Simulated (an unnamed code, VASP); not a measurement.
KTaO3: VASP beside the unnamed code

```
K Ta O
1.0
     2.69956    1.55859    3.10833
    -2.69956    1.55859    3.10833
     0.00000   -3.11718    3.10833
K Ta O
1 1 3
Cartesian
  0.0000 0.0000 0.0000
  0.0000 0.0000 4.6625
  0.0000 1.5586 3.1083
  -1.3498 -0.7793 3.1083
  1.3498 -0.7793 3.1083
```

Alike in both runs: task relaxation of cell and atoms; functional PBE; k mesh 6 × 6 × 6; occupations gaussian, width 0.1 eV; no spin polarisation.

|  | VASP | unnamed code |
| --- | --- | --- |
| version | VASP 6.6.1 | unnamed code |
| potentials or method | VASP PAW PBE potentials, release 64 (K_sv, Ta_pv, O) | scalar-relativistic, plane waves, PAW |
| plane-wave cutoff (eV) | 600 | 420 |
| valence electrons in the cell | 38 | 40 |

|  | VASP | unnamed code | unnamed code less VASP |
| --- | --- | --- | --- |
| gap on the k mesh at the Fermi level, each at its own relaxed structure (eV) | 2.11 | 2.16 | +0.055 |
| relaxed volume (Å³/atom) | 13.09 | 13.04 | -0.052 |
| relaxed length of the cell vector where the two differ most in proportion (Å) | 4.030 | 4.024 | -0.0054 |

VASP's potentials hold 38 valence electrons a cell and the unnamed code's 40, so a difference there can come from the potentials and not from the codes.

Spin-orbit coupling is off throughout. Noted on VASP's run: the volume moved by over 15 %.

How long it took:

- unnamed code: 73 s of wall time on 1 thread of an Intel Xeon at 2.5 GHz (Skylake/Cascade Lake), started by `dft run input.yaml --threads 1 --pin off --max-ram 2560MiB --backend cpu --events-out ev --progress --plain --runs-dir out`.

Each time is that of a single run on a shared host, so it is rough. The unnamed code's time covers its whole relaxation, of 10 steps. The unnamed code was a development build.
